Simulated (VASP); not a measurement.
# Gd (P6_3/mmc) in VASP: a series of runs

Runs on Gd. Level: r2SCAN. Tasks: single point.

Everything below comes from runs of VASP 6.6.1. Logs are shortened: lines on timing, memory, paths and dates and some standing lists are left out, and cuts for length are marked.

## (1) The cell of the first run

It takes space group P6_3/mmc (No. 194, hexagonal). Conventional cell: a = 3.640 Å, b = 3.640 Å, c = 5.911 Å, α = 90.00°, β = 90.00°, γ = 120.00°. Gd (site symmetry -6m2) has 12 Gd at 3.63 to 3.64 Å within 4.8 Å.

## (2) Single point, r2SCAN, collinear spin, ferromagnetic start

Contents of POSCAR:

```
Gd
1.0
    3.6395052102      0.0000000000      0.0000000000
   -1.8197526051      3.1519039692      0.0000000000
    0.0000000000      0.0000000000      5.9110370954
Gd
2
Direct
    0.3333333333      0.6666666667      0.2500000000
    0.6666666667      0.3333333333      0.7500000000
```

Contents of INCAR.step1:

```
SYSTEM = Gd
PREC = Accurate ; ENCUT = 520
ISMEAR = 1 ; SIGMA = 0.1
LREAL = .FALSE. ; LASPH = .TRUE.
NELM = 150 ; ISPIN = 2
MAGMOM = 7.588 7.588 ; LMAXMIX = 6
NBANDS = 29 ; GGA = PE
ALGO = Normal ; EDIFF = 1E-4
LWAVE = .TRUE. ; LCHARG = .FALSE.
```

Contents of INCAR.step2:

```
SYSTEM = Gd
PREC = Accurate ; ENCUT = 520
EDIFF = 1E-7 ; ISMEAR = 1
SIGMA = 0.1 ; LREAL = .FALSE.
LASPH = .TRUE. ; NELM = 150
ALGO = Normal ; ISIF = 2
LWAVE = .FALSE. ; LCHARG = .TRUE.
ISPIN = 2 ; MAGMOM = 7.588 7.588
LORBIT = 11 ; LMAXMIX = 6
METAGGA = R2SCAN ; LMIXTAU = .TRUE.
LELF = .TRUE. ; LVHAR = .TRUE.
NBANDS = 29 ; ISTART = 1
```

Contents of KPOINTS:

```
regular mesh
0
G
  10 10 6
  0 0 0
```

Potentials or basis: VASP PAW PBE potentials, release 64 (Gd).

The run is started by

```sh
$ cat potpaw_PBE.64/Gd/POTCAR > POTCAR
$ cp INCAR.step1 INCAR
$ mpirun -np 1 vasp_std > vasp.out
$ cp INCAR.step2 INCAR
$ mpirun -np 1 vasp_std > vasp.out
```

OUTCAR:

```text
SYSTEM = Gd
   PREC = Accurate
   ENCUT = 520
   EDIFF = 1E-7
   ISMEAR = 1
   LREAL = .FALSE.
   LASPH = .TRUE.
   NELM = 150
   ISIF = 2
   ISPIN = 2
   LORBIT = 11
   METAGGA = R2SCAN
   ISTART = 1

 ion  position               nearest neighbor table
   1  0.333  0.667  0.250-
   2  0.667  0.333  0.750-

  LATTYP: Found a hexagonal cell.
 ALAT       =     3.6395052102
 C/A-ratio  =     1.6241320603

  Lattice vectors:

 A1 = (   3.6395052102,   0.0000000000,   0.0000000000)
 A2 = (  -1.8197526051,   3.1519039692,   0.0000000000)
 A3 = (   0.0000000000,   0.0000000000,   5.9110370954)

Analysis of symmetry for initial positions (statically):
=====================================================================
 Subroutine PRICEL returns:
 Original cell was already a primitive cell.

 Routine SETGRP: Setting up the symmetry group for a
 hexagonal supercell.

 Subroutine GETGRP returns: Found 24 space group operations
 (whereof 12 operations were pure point group operations)
 out of a pool of 24 trial point group operations.

The static configuration has the point symmetry D_3d.
 The point group associated with its full space group is D_6h.

Analysis of symmetry for dynamics (positions and initial velocities):
=====================================================================
 Subroutine PRICEL returns:
 Original cell was already a primitive cell.

 Routine SETGRP: Setting up the symmetry group for a
 hexagonal supercell.

 Subroutine GETGRP returns: Found 24 space group operations
 (whereof 12 operations were pure point group operations)
 out of a pool of 24 trial point group operations.

The dynamic configuration has the point symmetry D_3d.
 The point group associated with its full space group is D_6h.

Analysis of structural, dynamic, and magnetic symmetry:
=====================================================================
 Subroutine PRICEL returns:
 Original cell was already a primitive cell.

 Routine SETGRP: Setting up the symmetry group for a
 hexagonal supercell.

 Subroutine GETGRP returns: Found 24 space group operations
 (whereof 12 operations were pure point group operations)
 out of a pool of 24 trial point group operations.

The overall configuration has the point symmetry D_3d.
[... 118 lines left out ...]
   IMIX   =      4    mixing-type and parameters
     AMIX     =   0.40;   BMIX     =  1.00
     AMIX_MAG =   1.60;   BMIX_MAG =  1.00
  volume/ion in A,a.u.               =      33.90       228.79
  Fermi-wavevector in a.u.,A,eV,Ry     =   1.325611  2.505041 23.908752  1.757244
  Thomas-Fermi vector in A             =   2.455059
   LORBIT       =     11    0 simple, 1 ext, 2 COOP (PROOUT), +10 PAW based schemes
   METAGGA = R2SCAN    functional components
   LHFCALC =     F    Hartree Fock is set to
   AEXX    =    0.0000 exact exchange contribution
   IVDW    =     0    specifies the selected vdW correction
   LEPSILON=     F    determine dielectric tensor
   LRPA    =     F    only Hartree local field effects (RPA)
 spin polarized calculation
 Methfessel and Paxton  Order N= 1 SIGMA  =   0.10
  energy-cutoff  :      520.00
  volume of cell :       67.81
 maximum number of plane-waves:      1846
 NGX is ok and might be reduce to    28

 number of electron      36.0000008 magnetization      15.8890122

 Free energy of the ion-electron system (eV)
  ---------------------------------------------------
  ext. energy  EPLUGINS =         0.00000000
  ---------------------------------------------------
  free energy    TOTEN  =       -82.18978824 eV

  energy without entropy =      -82.19037610  energy(sigma->0) =      -82.18998420

 E-fermi :   3.0687     XC(G=0): -10.4709

 val. band max:        3.0550810068   @ k =   0.2000  -0.0000   0.3333
 cond. band min:       3.0804000432   @ k =   0.2000  -0.0000   0.0000
 fundamental gap:      0.0253190364
 Fermi energy:         3.0686985738

 spin component 1

 k-point     1 :       0.0000    0.0000    0.0000
  band No.  band energies     occupation
      1     -44.4219      1.00000
      2     -44.3611      1.00000
      3     -21.4348      1.00000
      4     -20.8481      1.00000
      5     -20.8480      1.00000
      6     -20.7664      1.00000
[... 757 lines left out ...]
     28       3.8495     -0.00000
     29       4.5902     -0.00000

 [... further k-points ...]

 spin component 2

 k-point     1 :       0.0000    0.0000    0.0000
  band No.  band energies     occupation
      1     -40.4850      1.00000
      2     -40.4092      1.00000
      3     -18.7003      1.00000
      4     -17.9966      1.00000
      5     -17.9966      1.00000
      6     -17.9119      1.00000
[... 757 lines left out ...]
     28       5.6954      0.00000
     29       5.9026      0.00000

 [... further k-points ...]

------------------------ aborting loop because EDIFF is reached ----------------------------------------

  FORCE on cell =-STRESS in cart. coord.  units (eV):
  Direction    XX          YY          ZZ          XY          YZ          ZX
  --------------------------------------------------------------------------------------
  -------------------------------------------------------------------------------------
  Total       -0.0286308     -0.0286308     -0.0263047     -0.0000000     -0.0000000      0.0000000
  in kB       -0.6764954     -0.6764954     -0.6215345     -0.0000000     -0.0000000      0.0000000
  external PRESSURE =      -0.6581751 kB  Pullay stress =       0.0000000 kB

 VOLUME and BASIS-vectors are now :
 -----------------------------------------------------------------------------
  energy-cutoff  :      520.00
  volume of cell :       67.81
      direct lattice vectors                 reciprocal lattice vectors
     3.639505210  0.000000000  0.000000000     0.274762624  0.158634275  0.000000000
    -1.819752605  3.151903969  0.000000000     0.000000000  0.317268549  0.000000000
     0.000000000  0.000000000  5.911037095     0.000000000  0.000000000  0.169175051

 POSITION                                       TOTAL-FORCE (eV/Angst)
 -----------------------------------------------------------------------------------
     -0.00000      2.10127      1.47776        -0.000000      0.000000      0.000000
      1.81975      1.05063      4.43328         0.000000     -0.000000      0.000000
 -----------------------------------------------------------------------------------
    total drift:                               -0.000000      0.000000     -0.000000

  FREE ENERGIE OF THE ION-ELECTRON SYSTEM (eV)
  ---------------------------------------------------
  free  energy   TOTEN  =       -82.1897882422 eV

  energy  without entropy=      -82.1903761032  energy(sigma->0) =      -82.18998420

 total charge

# of ion       s       p       d       f       tot
--------------------------------------------------
    1        2.072   5.608   0.569   6.932  15.180
    2        2.072   5.608   0.569   6.932  15.180
--------------------------------------------------
tot          4.144  11.215   1.138  13.863  30.360

 magnetization (x)

# of ion       s       p       d       f       tot
--------------------------------------------------
    1        0.005  -0.096   0.278   6.897   7.085
    2        0.005  -0.096   0.278   6.897   7.085
--------------------------------------------------
tot          0.010  -0.192   0.556  13.794  14.169
```

OSZICAR.step1:

```text
N       E                     dE             d eps       ncg     rms          rms(c)
DAV:   1     0.269100174109E+03    0.26910E+03   -0.12282E+04  8887   0.622E+03
DAV:   2     0.469611734055E+02   -0.22214E+03   -0.19579E+03  9296   0.427E+02
DAV:   3    -0.968107609532E+01   -0.56642E+02   -0.53630E+02 11027   0.192E+02
[... 16 lines left out ...]
DAV:  20    -0.234159818775E+02    0.98190E-02   -0.88520E-03 10308   0.214E+00    0.117E+00
DAV:  21    -0.234104056916E+02    0.55762E-02   -0.16320E-02 10563   0.277E+00    0.128E+00
DAV:  22    -0.234109904344E+02   -0.58474E-03   -0.41240E-03 11361   0.609E-01    0.212E+00
DAV:  23    -0.234115105416E+02   -0.52011E-03   -0.29658E-04  5792   0.462E-01    0.135E+00
DAV:  24    -0.234114590544E+02    0.51487E-04   -0.89273E-05  3948   0.288E-01
   1 F= -.23411459E+02 E0= -.23412310E+02  d E =0.255324E-02  mag=    15.4282
```

Wall time 29 min (1 thread of Intel Xeon 8259CL, shared host); peak memory 0.35 GiB.

What came out:

```yaml
Free_energy: -82.1898 eV
Pressure: -0.1 GPa
Net_moment: 15.89 μB per cell
Site_moments: Gd +7.08 μB
Valence_electrons_inside_the_program's_atomic_spheres: Gd 15.18
```

Levels at points of the mesh, in eV from the Fermi level:
Spin up:
| k point | band 24 | band 25 | band 26 | band 27 | band 28 | band 29 |
| --- | --- | --- | --- | --- | --- | --- |
| (0.00, 0.00, 0.00) | -3.08 | 0.28 | 1.08 | 1.10 | 1.10 | 1.67 |
| (0.50, 0.00, 0.00) | -2.14 | -1.65 | -0.58 | 0.51 | 0.94 | 1.49 |
| (0.00, 0.00, 0.50) | -4.26 | -0.07 | -0.07 | 1.04 | 1.04 | 1.04 |
| (0.50, 0.00, 0.50) | -2.58 | -1.07 | -1.07 | 1.04 | 1.04 | 2.38 |
Spin down:
```tsv
k point	band 6	band 7	band 8	band 9	band 10	band 11	band 12	band 13	band 14	band 15
(0.00, 0.00, 0.00)	-20.98	-20.96	-20.96	-4.19	-1.18	1.01	1.03	1.10	1.11	1.19
(0.50, 0.00, 0.00)	-21.25	-21.16	-21.06	-1.09	-0.76	-0.66	1.04	1.09	1.18	1.21
(0.00, 0.00, 0.50)	-21.01	-21.01	-21.01	-2.67	-2.67	0.90	0.90	1.13	1.13	1.18
(0.50, 0.00, 0.50)	-21.18	-21.15	-21.15	-1.44	-1.44	0.73	0.73	1.11	1.11	1.22
```

Caveat: the PAW data sets were made with another functional, which shifts forces and pressure a little; spin-orbit coupling is left out, which moves the levels of the heavy elements; semilocal functionals describe open f shells poorly, which spoils levels, moments and volumes. The state reached can hang on the start; a lower one may exist.

## (3) Single point, r2SCAN, collinear spin, ferromagnetic start

POSCAR is that of step 2.

Contents of INCAR.step1:

```
SYSTEM = Gd
PREC = Accurate
ENCUT = 520
ISMEAR = 1
SIGMA = 0.2
LREAL = .False.
LASPH = .True.
NELM = 150
ISPIN = 2
MAGMOM = 7.588 7.588
LMAXMIX = 6
NBANDS = 29
GGA = PE
ALGO = Normal
EDIFF = 1E-4
LWAVE = .True.
LCHARG = .False.
```

Contents of INCAR.step2:

```
SYSTEM = Gd
PREC = Accurate
ENCUT = 520
EDIFF = 1E-7
ISMEAR = 1
SIGMA = 0.2
LREAL = .False.
LASPH = .True.
NELM = 150
ALGO = Normal
ISIF = 2
LWAVE = .False.
LCHARG = .False.
ISPIN = 2
MAGMOM = 7.588 7.588
LORBIT = 11
LMAXMIX = 6
METAGGA = R2SCAN
LMIXTAU = .True.
NBANDS = 29
ISTART = 1
```

Contents of KPOINTS:

```
Automatic mesh
0
Gamma
  10 10 6
  0 0 0
```

Potentials or basis: VASP PAW PBE potentials, release 64 (Gd).

The run is started by

```sh
$ cat potpaw_PBE.64/Gd/POTCAR > POTCAR
$ cp INCAR.step1 INCAR
$ mpirun -np 1 vasp_std > vasp.out
$ cp INCAR.step2 INCAR
$ mpirun -np 1 vasp_std > vasp.out
```

OUTCAR:

```text
SYSTEM = Gd
   PREC = Accurate
   ENCUT = 520
   EDIFF = 1E-7
   ISMEAR = 1
   LREAL = .False.
   LASPH = .True.
   NELM = 150
   ISIF = 2
   ISPIN = 2
   LORBIT = 11
   METAGGA = R2SCAN
   ISTART = 1

 ion  position               nearest neighbor table
   1  0.333  0.667  0.250-
   2  0.667  0.333  0.750-

  LATTYP: Found a hexagonal cell.
 ALAT       =     3.6395052102
 C/A-ratio  =     1.6241320603

  Lattice vectors:

 A1 = (   3.6395052102,   0.0000000000,   0.0000000000)
 A2 = (  -1.8197526051,   3.1519039692,   0.0000000000)
 A3 = (   0.0000000000,   0.0000000000,   5.9110370954)

Analysis of symmetry for initial positions (statically):
=====================================================================
 Subroutine PRICEL returns:
 Original cell was already a primitive cell.

 Routine SETGRP: Setting up the symmetry group for a
 hexagonal supercell.

 Subroutine GETGRP returns: Found 24 space group operations
 (whereof 12 operations were pure point group operations)
 out of a pool of 24 trial point group operations.

The static configuration has the point symmetry D_3d.
 The point group associated with its full space group is D_6h.

Analysis of symmetry for dynamics (positions and initial velocities):
=====================================================================
 Subroutine PRICEL returns:
 Original cell was already a primitive cell.

 Routine SETGRP: Setting up the symmetry group for a
 hexagonal supercell.

 Subroutine GETGRP returns: Found 24 space group operations
 (whereof 12 operations were pure point group operations)
 out of a pool of 24 trial point group operations.

The dynamic configuration has the point symmetry D_3d.
 The point group associated with its full space group is D_6h.

[... 150 lines left out ...]
   NGX = 13   NGY = 13   NGZ = 21

 number of electron      36.0000008 magnetization      15.8655567

 Free energy of the ion-electron system (eV)
  ---------------------------------------------------
  ext. energy  EPLUGINS =         0.00000000
  ---------------------------------------------------
  free energy    TOTEN  =       -82.18907018 eV

  energy without entropy =      -82.19177308  energy(sigma->0) =      -82.18997115

 E-fermi :   3.0434     XC(G=0): -10.4719

 val. band max:        3.0103256685   @ k =   0.4000   0.2000   0.3333
 cond. band min:       3.0586655996   @ k =   0.2000  -0.0000   0.3333
 fundamental gap:      0.0483399312
 Fermi energy:         3.0433886324

 spin component 1

 k-point     1 :       0.0000    0.0000    0.0000
  band No.  band energies     occupation
      1     -44.4213      1.00000
      2     -44.3605      1.00000
      3     -21.4335      1.00000
      4     -20.8471      1.00000
      5     -20.8471      1.00000
      6     -20.7655      1.00000
[... 757 lines left out ...]
     28       3.8533     -0.00000
     29       4.5940     -0.00000

 [... further k-points ...]

 spin component 2

 k-point     1 :       0.0000    0.0000    0.0000
  band No.  band energies     occupation
      1     -40.4871      1.00000
      2     -40.4112      1.00000
      3     -18.7039      1.00000
      4     -17.9988      1.00000
      5     -17.9988      1.00000
      6     -17.9149      1.00000
[... 757 lines left out ...]
     28       5.6888     -0.00000
     29       5.8978     -0.00000

 [... further k-points ...]

------------------------ aborting loop because EDIFF is reached ----------------------------------------

  FORCE on cell =-STRESS in cart. coord.  units (eV):
  Direction    XX          YY          ZZ          XY          YZ          ZX
  --------------------------------------------------------------------------------------
  -------------------------------------------------------------------------------------
  Total       -0.0346323     -0.0346323     -0.0143956      0.0000000     -0.0000000      0.0000000
  in kB       -0.8183000     -0.8183000     -0.3401418      0.0000000     -0.0000000      0.0000000
  external PRESSURE =      -0.6589139 kB  Pullay stress =       0.0000000 kB

 VOLUME and BASIS-vectors are now :
 -----------------------------------------------------------------------------
  energy-cutoff  :      520.00
  volume of cell :       67.81
      direct lattice vectors                 reciprocal lattice vectors
     3.639505210  0.000000000  0.000000000     0.274762624  0.158634275  0.000000000
    -1.819752605  3.151903969  0.000000000     0.000000000  0.317268549  0.000000000
     0.000000000  0.000000000  5.911037095     0.000000000  0.000000000  0.169175051

 POSITION                                       TOTAL-FORCE (eV/Angst)
 -----------------------------------------------------------------------------------
     -0.00000      2.10127      1.47776        -0.000000      0.000000      0.000000
      1.81975      1.05063      4.43328         0.000000     -0.000000      0.000000
 -----------------------------------------------------------------------------------
    total drift:                               -0.000000      0.000000     -0.000000

  FREE ENERGIE OF THE ION-ELECTRON SYSTEM (eV)
  ---------------------------------------------------
  free  energy   TOTEN  =       -82.1890701843 eV

  energy  without entropy=      -82.1917730839  energy(sigma->0) =      -82.18997115

 total charge

# of ion       s       p       d       f       tot
--------------------------------------------------
    1        2.072   5.608   0.568   6.932  15.180
    2        2.072   5.608   0.568   6.932  15.180
--------------------------------------------------
tot          4.144  11.215   1.136  13.864  30.360

 magnetization (x)

# of ion       s       p       d       f       tot
--------------------------------------------------
    1        0.005  -0.096   0.275   6.897   7.081
    2        0.005  -0.096   0.275   6.897   7.081
--------------------------------------------------
tot          0.010  -0.193   0.551  13.794  14.162
```

OUTCAR.step1:

```text
SYSTEM = Gd
   PREC = Accurate
   ENCUT = 520
   ISMEAR = 1
   LREAL = .False.
   LASPH = .True.
[... 1783 lines left out ...]
     -0.00000      2.10127      1.47776         0.000000     -0.000000      0.000000
      1.81975      1.05063      4.43328        -0.000000      0.000000      0.000000
 -----------------------------------------------------------------------------------
    total drift:                               -0.000000      0.000000     -0.000000

  FREE ENERGIE OF THE ION-ELECTRON SYSTEM (eV)
  ---------------------------------------------------
  free  energy   TOTEN  =       -23.4023954395 eV

  energy  without entropy=      -23.4485492781  energy(sigma->0) =      -23.41778005
```

OSZICAR.step1:

```text
N       E                     dE             d eps       ncg     rms          rms(c)
DAV:   1     0.269098428536E+03    0.26910E+03   -0.12282E+04  8887   0.622E+03
DAV:   2     0.469591971739E+02   -0.22214E+03   -0.19590E+03  9296   0.427E+02
[... 18 lines left out ...]
DAV:  21    -0.233826025035E+02    0.44419E-02   -0.74355E-04  8664   0.524E-01    0.269E+01
DAV:  22    -0.233942292279E+02   -0.11627E-01   -0.21443E-03  9817   0.143E+00    0.213E+01
DAV:  23    -0.233983128607E+02   -0.40836E-02   -0.30612E-03 10803   0.168E+00    0.143E+01
DAV:  24    -0.234018459068E+02   -0.35330E-02   -0.55487E-03  9809   0.213E+00    0.905E+00
DAV:  25    -0.234023949971E+02   -0.54909E-03   -0.25097E-03  9973   0.824E-01    0.630E+00
DAV:  26    -0.234023954395E+02   -0.44241E-06   -0.59266E-04  6429   0.405E-01
   1 F= -.23402395E+02 E0= -.23417780E+02  d E =0.461538E-01  mag=    15.3676
```

It took 26 min on 1 thread of Intel Xeon 8259CL, shared host; peak memory 0.35 GiB.

Results:

| Quantity | Value |
| --- | --- |
| Free energy | -82.1891 eV |
| Pressure | -0.1 GPa |
| Net moment | 15.87 μB per cell |
| Site moments | Gd +7.08 μB |
| Valence electrons inside the program's atomic spheres | Gd 15.18 |

Caveat: the PAW data sets were made with another functional, which shifts forces and pressure a little; spin-orbit coupling is left out, which moves the levels of the heavy elements; semilocal functionals describe open f shells poorly, which spoils levels, moments and volumes.
